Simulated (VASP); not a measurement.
Write the native input for VASP 6.6.1 that does the following.

| Quantity | Value |
| --- | --- |
| Task | single point |
| Functional | PBE |
| Potentials or basis | VASP PAW PBE potentials, release 64 (B, As) |
| Cutoff | 500 eV |
| k mesh | 6 × 6 × 6 |
| Occupations | gaussian, width 0.2 eV |
| Spin | no spin polarisation |
| Dipole correction | no |
| Further INCAR settings | ALGO = Normal; EDIFF = 1e-06; NBANDS = 24 |

The structure of B3As4 lies in POSCAR:

```
B3As4
1.0
    4.6926906863      0.0000000000      0.0000000000
    0.0000000000      4.6926906863      0.0000000000
   -2.3463453432     -2.3463453432      4.9953651531
B As
3 4
Direct
    0.2500000000      0.7500000000      0.5000000000
    0.7500000000      0.2500000000      0.5000000000
    0.5000000000      0.5000000000      0.0000000000
    0.1228434764      0.1228434764      0.7458819651
    0.6230384888      0.6230384888      0.7458819651
    0.8771565236      0.3769615112      0.2541180349
    0.3769615112      0.8771565236      0.2541180349
```

These files were run (other wordings do the same):

INCAR

```
PREC = Accurate ; ENCUT = 500
EDIFF = 1E-6 ; ISMEAR = 0
SIGMA = 0.2 ; LREAL = F
LASPH = T ; NELM = 120
ALGO = Normal ; ISIF = 2
LWAVE = F ; LCHARG = F
GGA = PE ; NBANDS = 24
GGA_COMPAT = F
```

KPOINTS

```
Automatic mesh
0
Gamma
  6 6 6
```

Potentials or basis: VASP PAW PBE potentials, release 64 (B, As).

The run is started by

```sh
$ cat potpaw_PBE.64/B/POTCAR potpaw_PBE.64/As/POTCAR > POTCAR
$ mpirun -np 1 vasp_std > vasp.out
```

Results of the run:

The pressure is 0.5 GPa. The largest force is 0.041 eV/Å and the band gap on the k mesh is zero (an odd number of electrons rules out a gap without spin polarisation).

Caveat: an odd number of electrons without spin polarisation forces a metal; a magnetic or distorted state may lie lower.

It took 100 s on 1 thread of Intel Xeon 8481C (shared host), peak memory 0.26 GiB.
